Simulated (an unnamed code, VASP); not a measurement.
## One calculation of LuIr3Ru2, two programs

Contents of INCAR:

```
PREC = Accurate ; ENCUT = 520
EDIFF = 1E-7 ; ISMEAR = 1
SIGMA = 0.1027 ; LREAL = F
LASPH = T ; NELM = 150
ALGO = Normal ; ISIF = 2
LWAVE = F ; LCHARG = F
ISPIN = 2 ; MAGMOM = 3 1 2 1 1 2
LORBIT = 11 ; LMAXMIX = 4
GGA = PE ; NBANDS = 53
```

Contents of KPOINTS:

```
Automatic mesh
0
Gamma
  4 4 6
```

The input POSCAR:

```
LuIr3Ru2
1.0
    5.8325980000      0.0000000000      0.0000000000
   -2.9162990000      5.0511800000      0.0000000000
    0.0000000000      0.0000000000      3.2760920000
Ru Ir Lu
2 3 1
Direct
    0.3333000000      0.6667000000      0.0000000000
    0.6666000000      0.3333000000      0.0000000000
    0.5000000000      0.0000000000      0.5000000000
    0.5000000000      0.5000000000      0.5000000000
    0.0000000000      0.5000000000      0.5000000000
    0.0000000000      0.0000000000      0.0000000000
```

Input for the unnamed code:

```yaml
crystal:
  lattice:
    - [5.832598, 0.0, 0.0]
    - [-2.916299, 5.05118, 0.0]
    - [0.0, 0.0, 3.276092]
  atoms:
    - { symbol: Ru, position: [0.3333, 0.6667, 0.0], spin: 3.0 }
    - { symbol: Ru, position: [0.6666, 0.3333, 0.0], spin: 1.0 }
    - { symbol: Ir, position: [0.5, 0.0, 0.5], spin: 2.0 }
    - { symbol: Ir, position: [0.5, 0.5, 0.5], spin: 1.0 }
    - { symbol: Ir, position: [0.0, 0.5, 0.5], spin: 1.0 }
    - { symbol: Lu, position: [0.0, 0.0, 0.0], spin: 2.0 }
  symmetry: { tolerance: 0.0003 }
kpoints:
  mp_grid: { grid: [4, 4, 6], shift: [0, 0, 0] }
magnetization:
  spin_polarized: true
scf:
  occupations: { method: cold, width: 0.1027 }
  mixing: { preconditioner: none }
hamiltonian:
  pseudopotentials: { kind: paw }
  xc: pbe
basis:
  ecutwfc: 420
  xc_grid: 2
output:
  forces: true
  stress: true
  eigenvalues: true
```

Alike in both runs: task single point; functional PBE; k mesh 4 × 4 × 6; collinear spin.

```csv
,VASP,unnamed code
version,VASP 6.6.1,unnamed code
potentials or method,"VASP PAW PBE potentials, release 64 (Ru_pv, Ir, Lu)",PAW plane waves
plane-wave cutoff (eV),520,420
occupations,"methfessel-paxton of order 1, width 0.1027 eV","cold, width 0.1027 eV"
valence electrons in the cell,80,108
```

|  | VASP | unnamed code | unnamed code less VASP |
| --- | --- | --- | --- |
| gap on the k mesh at the Fermi level (eV) | none | none | - |
| net moment per atom (μB) | 0.00 | 0.00 | 0.000 |

A gap of «none» marks a metal or a gap that the smearing closes. VASP's potentials hold 80 valence electrons a cell and the unnamed code's 108, so a difference there can come from the potentials and not from the codes. The unnamed code's warnings: given moment on shells, seeded moment not kept, stability check not made, structure snapped to symmetry.

Neither program's run includes spin-orbit coupling.

Run times:

|  | unnamed code | VASP |
| --- | --- | --- |
| wall time | 43 s | not given |
| run on | 1 thread | 1 core |
| processor | AMD EPYC 9R45 (Zen 5) | Intel Xeon 8259CL |
| launch command | `dft run input.yaml --threads 1 --pin off --max-ram 2560MiB --backend cpu --events-out ev --progress --plain --runs-dir out` | `mpirun -np 1 vasp_std > vasp.out` |

Each time is that of a single run on a shared host, so it is rough. A run may also have computed things that aren't shown. The unnamed code was a development build.
